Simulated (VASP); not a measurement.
# InAs in VASP: a series of runs, part 2 of 2

VASP 6.6.1. The steps go on from the part before.

## (3) Single point, PBE+D3(BJ) (layers slid over each other)

INCAR

```
SYSTEM = InAs
  PREC = Accurate
  ENCUT = 400
  EDIFF = 1E-6
  ISMEAR = 0
  SIGMA = 0.05
  LREAL = .False.
  LASPH = .True.
  NELM = 120
  ALGO = Normal
  ISIF = 2
  LWAVE = .False.
  LCHARG = .False.
  LDIPOL = .True.
  IDIPOL = 3
  DIPOL = 0.5 0.5 0.366
  GGA = PE
  IVDW = 12
  NBANDS = 26
  GGA_COMPAT = .False.
  NELMDL = -8
```

KPOINTS

```
regular mesh
0
Gamma
  6 6 1
  0 0 0
```

POSCAR

```
InAs
1.0
    4.3353559979      0.0000000000      0.0000000000
   -2.1676779990      3.7545284287      0.0000000000
    0.0000000000      0.0000000000     18.8390615430
In As
2 2
Direct
    0.3333333333      0.6666666667      0.2744048986
    0.8888888889      0.1111111111      0.4925437247
    0.6666666667      0.3333333333      0.2388654015
    1.2222222222     -0.2222222222      0.4570042277
```

Potentials or basis: VASP PAW PBE potentials, release 64 (In_d, As).

Started as:

```
cat potpaw_PBE.64/In_d/POTCAR potpaw_PBE.64/As/POTCAR > POTCAR
mpirun -np 1 vasp_std > vasp.out
```

OUTCAR:

```text
SYSTEM = InAs
   PREC = Accurate
   ENCUT = 400
   EDIFF = 1E-6
   ISMEAR = 0
   LREAL = .False.
   LASPH = .True.
   NELM = 120
   ISIF = 2
   GGA = PE
   IVDW = 12
   NELMDL = -8
 IVDW          = 12

 ion  position               nearest neighbor table
   1  0.333  0.667  0.274-   3 2.59   3 2.59   3 2.59
   2  0.889  0.111  0.493-   4 2.59   4 2.59   4 2.59
   3  0.667  0.333  0.239-   1 2.59   1 2.59   1 2.59
   4  0.222  0.778  0.457-   2 2.59   2 2.59   2 2.59

  LATTYP: Found a hexagonal cell.
 ALAT       =     4.3353559979
 C/A-ratio  =     4.3454474216

  Lattice vectors:

 A1 = (   4.3353559979,   0.0000000000,   0.0000000000)
 A2 = (  -2.1676779990,   3.7545284287,   0.0000000000)
 A3 = (   0.0000000000,   0.0000000000,  18.8390615430)

Analysis of symmetry for initial positions (statically):
=====================================================================
 Subroutine PRICEL returns:
 Original cell was already a primitive cell.

 Routine SETGRP: Setting up the symmetry group for a
 hexagonal supercell.

 Subroutine GETGRP returns: Found  2 space group operations
 (whereof  2 operations were pure point group operations)
 out of a pool of 24 trial point group operations.

The static configuration has the point symmetry C_1h.

Analysis of symmetry for dynamics (positions and initial velocities):
=====================================================================
 Subroutine PRICEL returns:
 Original cell was already a primitive cell.

 Routine SETGRP: Setting up the symmetry group for a
 hexagonal supercell.

 Subroutine GETGRP returns: Found  2 space group operations
 (whereof  2 operations were pure point group operations)
 out of a pool of 24 trial point group operations.

The dynamic configuration has the point symmetry C_1h.

 Subroutine INISYM returns: Found  2 space group operations
 (whereof  2 operations are pure point group operations),
 and found     1 'primitive' translations

----------------------------------------------------------------------------------------

                                     Primitive cell

  volume of cell :     306.6475

  direct lattice vectors                    reciprocal lattice vectors
     4.335355998  0.000000000  0.000000000     0.230661565  0.133172517  0.000000000
    -2.167677999  3.754528429  0.000000000     0.000000000  0.266345033  0.000000000
     0.000000000  0.000000000 18.839061543     0.000000000  0.000000000  0.053081200

  length of vectors
     4.335355998  4.335355998 18.839061543     0.266345033  0.266345033  0.053081200

  position of ions in fractional coordinates (direct lattice)
     0.333333333  0.666666667  0.274404899
     0.888888889  0.111111111  0.492543725
     0.666666667  0.333333333  0.238865402
     0.222222222  0.777777778  0.457004228

  ion indices of the primitive-cell ions
   primitive index   ion index
                 1           1
                 2           2
                 3           3
                 4           4

----------------------------------------------------------------------------------------

 KPOINTS: regular mesh

Automatic generation of k-mesh.
[... 29 lines left out ...]
  0.500000  0.500000  0.000000      1.000000
  0.166667  0.166667  0.000000      2.000000
 -0.166667  0.333333  0.000000      4.000000
  0.333333  0.166667  0.000000      4.000000
 -0.166667  0.500000  0.000000      4.000000
  0.500000  0.333333  0.000000      4.000000
  0.333333  0.333333  0.000000      2.000000
   k-points           NKPTS =     13   k-points in BZ     NKDIM =     13   number of bands    NBANDS=     26
   number of dos      NEDOS =    301   number of ions     NIONS =      4
   total plane-waves  NPLWV =  98784
   dimension x,y,z NGX =    28 NGY =   28 NGZ =  126
   dimension x,y,z NGXF=    56 NGYF=   56 NGZF=  252
   ions per type =               2   2
   NGX,Y,Z   is equivalent  to a cutoff of  10.74, 10.74, 11.12 a.u.
   NGXF,Y,Z  is equivalent  to a cutoff of  21.47, 21.47, 22.24 a.u.
 SYSTEM =  InAs
   PREC   = accura    normal or accurate (medium, high low for compatibility)
   ISTART =      0    job   : 0-new  1-cont  2-samecut
   ICHARG =      2    charge: 1-file 2-atom 10-const
   ISPIN  =      1    spin polarized calculation?
   LNONCOLLINEAR =      F non collinear calculations
   LSORBIT =      F    spin-orbit coupling
   LASPH  =      T    aspherical Exc in radial PAW
   ENCUT  =  400.0 eV  29.40 Ry    5.42 a.u.   7.07  7.07 30.72*2*pi/ulx,y,z
   NELM   =    120;   NELMIN=  2; NELMDL= -8     # of ELM steps
   EDIFF  = 0.1E-05   stopping-criterion for ELM
   LREAL  =      F    real-space projection
   EDIFFG = 0.1E-04   stopping-criterion for IOM
   NSW    =      0    number of steps for IOM
   IBRION =     -1    ionic relax: 0-MD 1-quasi-New 2-CG
   NFREE  =      0    steps in history (QN), initial steepest desc. (CG)
   ISIF   =      2    stress and relaxation
   ISYM   =      2    0-nonsym 1-usesym 2-fastsym
   POTIM  = 0.5000    time-step for ionic-motion
   TEBEG  =    0.0;   TEEND  =   0.0 temperature during run
   PSTRESS=    0.0 pullay stress
   NELECT =      36.0000    total number of electrons
   NUPDOWN=      -1.0000    fix difference up-down
   EMIN   =  10.00;   EMAX   =-10.00  energy-range for DOS
   EFERMI =   0.00;   METHOD = LEGACY
   ISMEAR =     0;   SIGMA  =   0.05  broadening in eV -4-tet -1-fermi 0-gaus
   EFERMI_NEDOS =   21; number of points for ismear=-14 and -15
   IALGO  =     38    algorithm
   IMIX   =      4    mixing-type and parameters
     AMIX     =   0.40;   BMIX     =  1.00
     AMIX_MAG =   1.60;   BMIX_MAG =  1.00
  volume/ion in A,a.u.               =      76.66       517.34
  Fermi-wavevector in a.u.,A,eV,Ry     =   0.801609  1.514821  8.742788  0.642577
  Thomas-Fermi vector in A             =   1.909128
   LORBIT       =      0    0 simple, 1 ext, 2 COOP (PROOUT), +10 PAW based schemes
   GGA     = PE    functional components
   LHFCALC =     F    Hartree Fock is set to
   AEXX    =    0.0000 exact exchange contribution
   IVDW    =    12    specifies the selected vdW correction
   LEPSILON=     F    determine dielectric tensor
   LRPA    =     F    only Hartree local field effects (RPA)
 non-spin polarized calculation
 Gauss-broadening in eV      SIGMA  =   0.05
  energy-cutoff  :      400.00
  volume of cell :      306.65
 maximum number of plane-waves:      5613
   NGX = 15   NGY = 15   NGZ = 61

 number of electron      36.0000001 magnetization

 dipolmoment           0.000000      0.000000     -0.171073 electrons x Angstroem

 Free energy of the ion-electron system (eV)
  ---------------------------------------------------
  ext. energy  EPLUGINS =         0.00000000
  ---------------------------------------------------
  free energy    TOTEN  =       -13.94718312 eV

  energy without entropy =      -13.94611214  energy(sigma->0) =      -13.94664763

 E-fermi :  -1.2395     XC(G=0):  -4.1182

 val. band max:       -1.2843084876   @ k =   0.0000   0.0000   0.0000
 cond. band min:      -1.2046486980   @ k =   0.0000   0.0000   0.0000
 fundamental gap:      0.0796597896
 Fermi energy:        -1.2395028694

 k-point     1 :       0.0000    0.0000    0.0000
  band No.  band energies     occupation
      1     -16.3063      2.00000
      2     -16.1959      2.00000
      3     -16.1939      2.00000
      4     -16.1124      2.00000
      5     -16.1072      2.00000
      6     -15.3590      2.00000
[... 366 lines left out ...]
     25       4.4855      0.00000
     26       4.8406      0.00000

------------------------ aborting loop because EDIFF is reached ----------------------------------------

 vacuum level on the upper side and lower side of the slab       (xc-potential included)        -0.931         0.900

 Edisp (eV)   -0.76802

 E8    (eV) :    -0.3674

  FORCE on cell =-STRESS in cart. coord.  units (eV):
  Direction    XX          YY          ZZ          XY          YZ          ZX
  --------------------------------------------------------------------------------------
  -------------------------------------------------------------------------------------
  Total       0.15068     0.31327    -1.01875     0.14081    -0.15328     0.26550
  in kB       0.78725     1.63679    -5.32278     0.73572    -0.80088     1.38717
  external pressure =       -0.97 kB  Pullay stress =        0.00 kB

 VOLUME and BASIS-vectors are now :
 -----------------------------------------------------------------------------
  energy-cutoff  :      400.00
  volume of cell :      306.65
      direct lattice vectors                 reciprocal lattice vectors
     4.335355998  0.000000000  0.000000000     0.230661565  0.133172517  0.000000000
    -2.167677999  3.754528429  0.000000000     0.000000000  0.266345033  0.000000000
     0.000000000  0.000000000 18.839061543     0.000000000  0.000000000  0.053081200

 POSITION                                       TOTAL-FORCE (eV/Angst)
 -----------------------------------------------------------------------------------
     -0.00000      2.50302      5.16953        -0.034529      0.019935      0.337787
      3.61280      0.41717      9.27906        -0.049484      0.028570     -0.032938
      2.16768      1.25151      4.50000        -0.043822      0.025301     -0.050456
     -0.72256      2.92019      8.60953         0.127835     -0.073805     -0.254393
 -----------------------------------------------------------------------------------
    total drift:                                0.000299     -0.000172     -0.001271

  FREE ENERGIE OF THE ION-ELECTRON SYSTEM (eV)
  ---------------------------------------------------
  free  energy   TOTEN  =       -14.7152036485 eV

  energy  without entropy=      -14.7141326691  energy(sigma->0) =      -14.71466816

 vacuum level on the upper side and lower side of the slab         2.285         4.190
```

It took 4.3 min on 1 thread of Intel Xeon 8481C, shared host; peak memory 0.34 GiB.

What came out:

```yaml
Free_energy: -14.7152 eV
Largest_force: 0.340 eV/Å
Band_gap_on_the_k_mesh: 0.08 eV
Dispersion_energy_per_atom: -0.192 eV
```

Forces in eV/Å, atoms in the order of the input:
```
In  -0.035  0.020  0.338
In  -0.049  0.029 -0.033
As  -0.044  0.025 -0.050
As   0.128 -0.074 -0.254
```

Caveat: the cell differs from its parent crystal (layers slid over each other); semilocal functionals underestimate gaps, and a narrow one can read as zero; spin-orbit coupling is left out, which moves the levels of the heavy elements.
